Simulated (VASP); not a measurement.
A run of VASP 6.6.1 is set up as follows.

Contents of POSCAR:

```
Hf6NbO16
1.0
   -0.8929106187      5.2124939765      5.2775973300
    4.2687115496      0.0000000000      5.2725637241
    5.1616221682      5.2124939765     -0.0050336059
Hf Nb O
6 1 16
Direct
    0.4461286268      0.2568266822      0.0226230952
    0.9297658900      0.7835708945      0.5108106281
    0.0169372573      0.7709828798      0.9397022112
    0.0679070528      0.2183793287      0.4831476814
    0.5476089837      0.7363391400      0.9718402410
    0.9839994490      0.2260728057      0.0543542616
    0.4974702506      0.3092663848      0.4337752854
    0.1000921900      0.8619552264      0.6148079675
    0.6519872087      0.3254165208      0.0958822776
    0.0982499415      0.4143016500      0.1344287317
    0.6062623196      0.9547553354      0.6421676326
    0.3530549782      0.6396800095      0.9191167632
    0.8666409874      0.1647276962      0.3813048372
    0.3894430248      0.1301864569      0.3539531108
    0.8909809107      0.5815249287      0.8610159810
    0.2997781180      0.0212266177      0.0553486850
    0.8274119516      0.5188038423      0.5498520469
    0.0457805708      0.1301351784      0.7983741749
    0.5566625364      0.5913679304      0.2853494128
    0.2056989714      0.4868259122      0.4688897354
    0.6984932836      0.9626351639      0.9694471781
    0.4696114170      0.3254307525      0.7025878636
    0.9622785798      0.8689728929      0.1960901679
```

INCAR.step1

```
SYSTEM = Hf6NbO16
  PREC = Accurate
  ENCUT = 580
  EDIFF = 1E-5
  ISMEAR = -1
  SIGMA = 0.01
  LREAL = .FALSE.
  LASPH = .TRUE.
  NELM = 200
  ALGO = Normal
  ISIF = 2
  LWAVE = .TRUE.
  LCHARG = .FALSE.
  ISPIN = 2
  MAGMOM = -0.01 -0.01 0 -0.01 0 0 -0.03 0 0.01 0.01 0.26 0.05 0 0 0.03 0.01 0.81 0.13 0.06 0.03 0.03 0.66 0.07
  LORBIT = 11
  NUPDOWN = 2.0
  LMAXMIX = 4
  NBANDS = 106
  GGA = PE
  NELECT = 170.0
  GGA_COMPAT = .FALSE.
```

The input INCAR.step2:

```
SYSTEM = Hf6NbO16
  PREC = Accurate
  ENCUT = 580
  EDIFF = 1E-6
  ISMEAR = -1
  SIGMA = 0.01
  LREAL = .FALSE.
  LASPH = .TRUE.
  NELM = 200
  ALGO = Normal
  ISIF = 2
  LWAVE = .FALSE.
  LCHARG = .FALSE.
  ISPIN = 2
  MAGMOM = -0.01 -0.01 0 -0.01 0 0 -0.03 0 0.01 0.01 0.26 0.05 0 0 0.03 0.01 0.81 0.13 0.06 0.03 0.03 0.66 0.07
  LORBIT = 11
  NUPDOWN = 2.0
  LMAXMIX = 4
  METAGGA = R2SCAN
  LHFCALC = .TRUE.
  AEXX = 0.1
  LMIXTAU = .TRUE.
  PRECFOCK = Fast
  NBANDS = 106
  ISTART = 1
  NELECT = 170.0
  GGA_COMPAT = .FALSE.
```

KPOINTS

```
Automatic mesh
0
Gamma
  1 1 1
  0.25 0.25 0.25
```

Potentials or basis: VASP PAW PBE potentials, release 64 (Hf_pv, Nb_sv, O).

Launch:

```console
$ cat potpaw_PBE.64/Hf_pv/POTCAR potpaw_PBE.64/Nb_sv/POTCAR potpaw_PBE.64/O/POTCAR > POTCAR
$ cp INCAR.step1 INCAR
$ mpirun -np 1 vasp_std > vasp.out
$ cp INCAR.step2 INCAR
$ mpirun -np 1 vasp_std > vasp.out
```

Task: Predict the largest force.

Result: 1.524 eV/Å.

Forces on the atoms (eV/Å):
```
Hf   0.245  0.881 -0.062
Hf   0.198  0.051  1.105
Hf   0.476 -0.084  0.403
Hf  -0.820  0.992 -0.256
Hf   0.323  0.186  0.060
Hf  -0.297 -0.009 -0.430
Nb  -1.035 -1.027  0.444
O    0.218 -0.350 -0.174
O   -0.004 -0.164 -0.079
O   -0.141  0.011 -0.028
O    0.034  0.093  0.238
O   -0.070  0.277 -0.211
O   -0.122  0.202  0.113
O    0.312 -0.524  0.130
O   -0.004 -0.247 -0.035
O    0.026 -0.070  0.298
O    0.301 -0.172 -0.435
O   -0.090 -0.490  0.105
O   -0.082 -0.050 -0.596
O   -0.059  0.004 -0.231
O    0.065 -0.282 -0.087
O    0.296  0.509 -0.118
O    0.230  0.264 -0.153
```

Caveat: the k points lie up to 0.55 Å⁻¹ apart; the cell carries a net charge on a neutralising background, which shifts energy and pressure; the PAW data sets were made with another functional, which shifts forces and pressure a little; the total moment is fixed, so each spin has its own Fermi level and the state may be an excited one.

Cost: the r2SCANh single point behind this (23 atoms in its input) took 2.7 h on one MPI rank of Intel Xeon 8259CL. The host was shared, so the time is rough.
